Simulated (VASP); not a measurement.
# AlN in VASP: single point with PBE+D3(BJ)

Aim: the single point of AlN with PBE+D3(BJ).

Program: VASP 6.6.1. These are calculated values, not measurements. Logs are shortened: lines on timing, memory, paths and dates and some standing lists are left out, and cuts for length are marked.

## 1. The cell of the first run

The cell holds a slab with vacuum, 4 atoms: a = 3.121 Å, b = 3.121 Å, c = 17.500 Å, α = 90.00°, β = 90.00°, γ = 120.00°.

## 2. Single point, PBE+D3(BJ)

The input, INCAR:

```
PREC = Accurate
ENCUT = 520
EDIFF = 1E-6
ISMEAR = 0
SIGMA = 0.05
LREAL = F
LASPH = T
NELM = 120
ALGO = Normal
ISIF = 2
LWAVE = F
LCHARG = F
LDIPOL = T
IDIPOL = 3
DIPOL = 0.5 0.5 0.383
GGA = PE
IVDW = 12
NBANDS = 16
GGA_COMPAT = F
NELMDL = -8
```

The input, KPOINTS:

```
Automatic mesh
0
Gamma
  9 9 1
```

The input, POSCAR:

```
AlN
1.0
    3.1210850460      0.0000000000      0.0000000000
   -1.5605425230      2.7029389372      0.0000000000
    0.0000000000      0.0000000000     17.5000000000
Al N
2 2
Direct
    0.3333333333      0.6666666667      0.2571428571
    0.6666666667      1.3333333333      0.5085714286
    0.6666666667      0.3333333333      0.2571428571
    1.0000000000      1.0000000000      0.5085714286
```

Potentials or basis: VASP PAW PBE potentials, release 64 (Al, N).

Launch:

```bash
cat potpaw_PBE.64/Al/POTCAR potpaw_PBE.64/N/POTCAR > POTCAR
mpirun -np 1 vasp_std > vasp.out
```

OUTCAR:

```text
PREC = Accurate
   ENCUT = 520
   EDIFF = 1E-6
   ISMEAR = 0
   LREAL = F
   LASPH = T
   NELM = 120
   ISIF = 2
   GGA = PE
   IVDW = 12
   NELMDL = -8
 IVDW          = 12

 ion  position               nearest neighbor table
   1  0.333  0.667  0.257-   3 1.80   3 1.80   3 1.80
   2  0.667  0.333  0.509-   4 1.80   4 1.80   4 1.80
   3  0.667  0.333  0.257-   1 1.80   1 1.80   1 1.80
   4  0.000  0.000  0.509-   2 1.80   2 1.80   2 1.80

  LATTYP: Found a hexagonal cell.
 ALAT       =     3.1210850460
 C/A-ratio  =     5.6070243976

  Lattice vectors:

 A1 = (   3.1210850460,   0.0000000000,   0.0000000000)
 A2 = (  -1.5605425230,   2.7029389372,   0.0000000000)
 A3 = (   0.0000000000,   0.0000000000,  17.5000000000)

Analysis of symmetry for initial positions (statically):
=====================================================================
 Subroutine PRICEL returns:
 Original cell was already a primitive cell.

 Routine SETGRP: Setting up the symmetry group for a
 hexagonal supercell.

 Subroutine GETGRP returns: Found  6 space group operations
 (whereof  6 operations were pure point group operations)
 out of a pool of 24 trial point group operations.

The static configuration has the point symmetry C_3v.

Analysis of symmetry for dynamics (positions and initial velocities):
=====================================================================
 Subroutine PRICEL returns:
 Original cell was already a primitive cell.

 Routine SETGRP: Setting up the symmetry group for a
 hexagonal supercell.

 Subroutine GETGRP returns: Found  6 space group operations
 (whereof  6 operations were pure point group operations)
 out of a pool of 24 trial point group operations.

The dynamic configuration has the point symmetry C_3v.

 Subroutine INISYM returns: Found  6 space group operations
 (whereof  6 operations are pure point group operations),
 and found     1 'primitive' translations

----------------------------------------------------------------------------------------

                                     Primitive cell

  volume of cell :     147.6318

  direct lattice vectors                    reciprocal lattice vectors
     3.121085046  0.000000000  0.000000000     0.320401394  0.184983831  0.000000000
    -1.560542523  2.702938937  0.000000000     0.000000000  0.369967662  0.000000000
     0.000000000  0.000000000 17.500000000     0.000000000  0.000000000  0.057142857

  length of vectors
     3.121085046  3.121085046 17.500000000     0.369967662  0.369967662  0.057142857

  position of ions in fractional coordinates (direct lattice)
     0.333333333  0.666666667  0.257142857
     0.666666667  0.333333333  0.508571429
     0.666666667  0.333333333  0.257142857
     0.000000000  0.000000000  0.508571429

  ion indices of the primitive-cell ions
   primitive index   ion index
                 1           1
                 2           2
                 3           3
                 4           4

----------------------------------------------------------------------------------------

 KPOINTS: Automatic mesh

Automatic generation of k-mesh.
 Grid dimensions read from file:
 generate k-points for:    9    9    1

 Generating k-lattice:

  Cartesian coordinates                     Fractional coordinates (reciprocal lattice)
     0.035600155  0.020553759  0.000000000     0.111111111 -0.000000000  0.000000000
     0.000000000  0.041107518  0.000000000     0.000000000  0.111111111  0.000000000
     0.000000000  0.000000000  0.057142857     0.000000000  0.000000000  1.000000000

  Length of vectors
     0.041107518  0.041107518  0.057142857

  Shift w.r.t. Gamma in fractional coordinates (k-lattice)
     0.000000000  0.000000000  0.000000000

 Subroutine IBZKPT returns following result:
 ===========================================

 Found     12 irreducible k-points:

 Following reciprocal coordinates:
            Coordinates               Weight
  0.000000  0.000000  0.000000      1.000000
  0.111111 -0.000000  0.000000      6.000000
  0.222222 -0.000000  0.000000      6.000000
  0.333333  0.000000  0.000000      6.000000
  0.444444 -0.000000  0.000000      6.000000
  0.111111  0.111111  0.000000      6.000000
  0.222222  0.111111  0.000000     12.000000
  0.333333  0.111111  0.000000     12.000000
  0.444444  0.111111  0.000000      6.000000
  0.222222  0.222222  0.000000      6.000000
  0.333333  0.222222  0.000000     12.000000
  0.333333  0.333333  0.000000      2.000000
   k-points           NKPTS =     12   k-points in BZ     NKDIM =     12   number of bands    NBANDS=     16
   number of dos      NEDOS =    301   number of ions     NIONS =      4
   total plane-waves  NPLWV =  80640
   dimension x,y,z NGX =    24 NGY =   24 NGZ =  140
   dimension x,y,z NGXF=    48 NGYF=   48 NGZF=  280
   ions per type =               2   2
   NGX,Y,Z   is equivalent  to a cutoff of  12.78, 12.78, 13.30 a.u.
   NGXF,Y,Z  is equivalent  to a cutoff of  25.57, 25.57, 26.60 a.u.
 SYSTEM =  unknown system
   PREC   = accura    normal or accurate (medium, high low for compatibility)
   ISTART =      0    job   : 0-new  1-cont  2-samecut
   ICHARG =      2    charge: 1-file 2-atom 10-const
   ISPIN  =      1    spin polarized calculation?
   LNONCOLLINEAR =      F non collinear calculations
   LSORBIT =      F    spin-orbit coupling
   LASPH  =      T    aspherical Exc in radial PAW
   ENCUT  =  520.0 eV  38.22 Ry    6.18 a.u.   5.80  5.80 32.54*2*pi/ulx,y,z
   NELM   =    120;   NELMIN=  2; NELMDL= -8     # of ELM steps
   EDIFF  = 0.1E-05   stopping-criterion for ELM
   LREAL  =      F    real-space projection
   EDIFFG = 0.1E-04   stopping-criterion for IOM
   NSW    =      0    number of steps for IOM
   IBRION =     -1    ionic relax: 0-MD 1-quasi-New 2-CG
   NFREE  =      0    steps in history (QN), initial steepest desc. (CG)
   ISIF   =      2    stress and relaxation
   ISYM   =      2    0-nonsym 1-usesym 2-fastsym
   POTIM  = 0.5000    time-step for ionic-motion
   TEBEG  =    0.0;   TEEND  =   0.0 temperature during run
   PSTRESS=    0.0 pullay stress
   NELECT =      16.0000    total number of electrons
   NUPDOWN=      -1.0000    fix difference up-down
   EMIN   =  10.00;   EMAX   =-10.00  energy-range for DOS
   EFERMI =   0.00;   METHOD = LEGACY
   ISMEAR =     0;   SIGMA  =   0.05  broadening in eV -4-tet -1-fermi 0-gaus
   EFERMI_NEDOS =   21; number of points for ismear=-14 and -15
   IALGO  =     38    algorithm
   IMIX   =      4    mixing-type and parameters
     AMIX     =   0.40;   BMIX     =  1.00
     AMIX_MAG =   1.60;   BMIX_MAG =  1.00
  volume/ion in A,a.u.               =      36.91       249.07
  Fermi-wavevector in a.u.,A,eV,Ry     =   0.780527  1.474983  8.288984  0.609223
  Thomas-Fermi vector in A             =   1.883857
   LORBIT       =      0    0 simple, 1 ext, 2 COOP (PROOUT), +10 PAW based schemes
   GGA     = PE    functional components
   LHFCALC =     F    Hartree Fock is set to
   AEXX    =    0.0000 exact exchange contribution
   IVDW    =    12    specifies the selected vdW correction
   LEPSILON=     F    determine dielectric tensor
   LRPA    =     F    only Hartree local field effects (RPA)
 non-spin polarized calculation
 Gauss-broadening in eV      SIGMA  =   0.05
  energy-cutoff  :      520.00
  volume of cell :      147.63
 maximum number of plane-waves:      4006
 NGX is ok and might be reduce to    24
   NGX = 11   NGY = 11   NGZ = 65

 dipolmoment           0.000000      0.000000     -0.000009 electrons x Angstroem

 number of electron      15.9999998 magnetization

 dipolmoment           0.000000      0.000000      0.001854 electrons x Angstroem

 Free energy of the ion-electron system (eV)
  ---------------------------------------------------
  ext. energy  EPLUGINS =         0.00000000
  ---------------------------------------------------
  free energy    TOTEN  =       -27.75463439 eV

  energy without entropy =      -27.75463439  energy(sigma->0) =      -27.75463439

 E-fermi :  -1.8227     XC(G=0):  -4.3459

 val. band max:       -2.0812128528   @ k =   0.3333   0.3333   0.0000
 cond. band min:       0.4508434365   @ k =   0.0000   0.0000   0.0000
 fundamental gap:      2.5320562893
 Fermi energy:        -1.8227290165

 k-point     1 :       0.0000    0.0000    0.0000
  band No.  band energies     occupation
      1     -15.8173      2.00000
      2     -15.7730      2.00000
      3      -4.6145      2.00000
      4      -4.1264      2.00000
      5      -2.8253      2.00000
      6      -2.8253      2.00000
[... 8 lines left out ...]
     15       6.0815      0.00000
     16       8.1882      0.00000

 k-point     2 :       0.1111   -0.0000    0.0000
  band No.  band energies     occupation
      1     -15.6850      2.00000
      2     -15.6413      2.00000
      3      -4.4400      2.00000
      4      -3.9705      2.00000
      5      -3.4671      2.00000
      6      -3.4231      2.00000
[... 8 lines left out ...]
     15       6.1725      0.00000
     16       8.2740      0.00000

 k-point     3 :       0.2222   -0.0000    0.0000
  band No.  band energies     occupation
      1     -15.3218      2.00000
      2     -15.2795      2.00000
      3      -4.7811      2.00000
      4      -4.7335      2.00000
      5      -3.9284      2.00000
      6      -3.5111      2.00000
[... 8 lines left out ...]
     15       6.6676      0.00000
     16       7.4665      0.00000
[... 134 lines left out ...]
 k-point    11 :       0.3333    0.2222    0.0000
  band No.  band energies     occupation
      1     -14.3275      2.00000
      2     -14.2894      2.00000
      3      -6.4058      2.00000
      4      -6.3626      2.00000
      5      -4.8846      2.00000
      6      -4.8454      2.00000
[... 8 lines left out ...]
     15       6.9900      0.00000
     16       7.5353      0.00000

 k-point    12 :       0.3333    0.3333    0.0000
  band No.  band energies     occupation
      1     -14.2273      2.00000
      2     -14.1895      2.00000
      3      -5.9517      2.00000
      4      -5.9133      2.00000
      5      -5.7266      2.00000
      6      -5.6904      2.00000
[... 8 lines left out ...]
     15       7.0248      0.00000
     16       7.5508      0.00000

------------------------ aborting loop because EDIFF is reached ----------------------------------------

 vacuum level on the upper side and lower side of the slab       (xc-potential included)        -0.092        -0.125

 Edisp (eV)   -0.46302

 E8    (eV) :    -0.1839

  FORCE on cell =-STRESS in cart. coord.  units (eV):
  Direction    XX          YY          ZZ          XY          YZ          ZX
  --------------------------------------------------------------------------------------
  -------------------------------------------------------------------------------------
  Total      -0.07701    -0.07701    -0.45661    -0.00000     0.00000    -0.00000
  in kB      -0.83575    -0.83575    -4.95538    -0.00000     0.00000    -0.00000
  external pressure =       -2.21 kB  Pullay stress =        0.00 kB

 VOLUME and BASIS-vectors are now :
 -----------------------------------------------------------------------------
  energy-cutoff  :      520.00
  volume of cell :      147.63
      direct lattice vectors                 reciprocal lattice vectors
     3.121085046  0.000000000  0.000000000     0.320401394  0.184983831  0.000000000
    -1.560542523  2.702938937  0.000000000     0.000000000  0.369967662  0.000000000
     0.000000000  0.000000000 17.500000000     0.000000000  0.000000000  0.057142857

 POSITION                                       TOTAL-FORCE (eV/Angst)
 -----------------------------------------------------------------------------------
     -0.00000      1.80196      4.50000        -0.000000      0.000000      0.089297
      1.56054      0.90098      8.90000         0.000000      0.000000     -0.094824
      1.56054      0.90098      4.50000         0.000000     -0.000000      0.007207
      0.00000      0.00000      8.90000         0.000000      0.000000     -0.001680
 -----------------------------------------------------------------------------------
    total drift:                               -0.000001      0.000001     -0.000221

  FREE ENERGIE OF THE ION-ELECTRON SYSTEM (eV)
  ---------------------------------------------------
  free  energy   TOTEN  =       -28.2176587163 eV

  energy  without entropy=      -28.2176587163  energy(sigma->0) =      -28.21765872

 vacuum level on the upper side and lower side of the slab         3.141         3.108
```

It took 48 s on 1 thread of Intel Xeon 8481C, shared host; peak memory 0.27 GiB.

Results:

| Item | Value |
| --- | --- |
| Free energy | -28.2177 eV |
| Largest force | 0.095 eV/Å |
| Band gap on the k mesh | 2.53 eV (least direct gap 3.24 eV) |
| Dispersion energy per atom | -0.116 eV |

Forces on the atoms (eV/Å):
```
Al   0.000  0.000  0.089
Al   0.000  0.000 -0.095
N    0.000  0.000  0.007
N    0.000  0.000 -0.002
```

Levels at points of the mesh, in eV from the valence-band top:
| k point | band 6 | band 7 | band 8 | band 9 | band 10 | band 11 |
| --- | --- | --- | --- | --- | --- | --- |
| (0.00, 0.00, 0.00) | -0.74 | -0.71 | -0.71 | 2.53 | 3.62 | 4.95 |
